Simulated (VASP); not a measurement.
Set up this calculation in VASP 6.6.1, as the native input.

```yaml
Task: single point
Functional: LDA
Potentials_or_basis: VASP PAW LDA potentials, release 64 (Rh_pv)
Cutoff: 500 eV
k_mesh: 18 × 18 × 18
Occupations: fermi-dirac, width 0.1 eV
Spin: no spin polarisation
Dipole_correction: no
Further_INCAR_settings: ALGO = Normal; EDIFF = 1e-06; NBANDS = 14
```

The structure of Rh lies in POSCAR:

```
Rh
1.0
    0.0000000017      1.8776053749      1.8776053782
    1.8776053832     -0.0000000033      1.8776053832
    1.8776053782      1.8776053749      0.0000000017
Rh
1
Direct
    0.0000000000      0.0000000000      0.0000000000
```

One way to write it, as run:

INCAR

```
PREC = Accurate ; ENCUT = 500
EDIFF = 1E-6 ; ISMEAR = -1
SIGMA = 0.1 ; LREAL = False
LASPH = True ; NELM = 120
ALGO = Normal ; ISIF = 2
LWAVE = False ; LCHARG = False
GGA = CA ; NBANDS = 14
GGA_COMPAT = False
```

KPOINTS

```
regular mesh
0
Gamma
  18 18 18
```

Potentials or basis: VASP PAW LDA potentials, release 64 (Rh_pv).

The run is started by

```console
$ cat potpaw_LDA.64/Rh_pv/POTCAR > POTCAR
$ mpirun -np 1 vasp_std > vasp.out
```

It gave:

The pressure is 0.9 GPa. The band gap on the k mesh is zero (an odd number of electrons rules out a gap without spin polarisation).

Wall time 44 s on 1 thread of Intel Xeon 8481C, with other jobs on the host, peak memory 0.15 GiB.
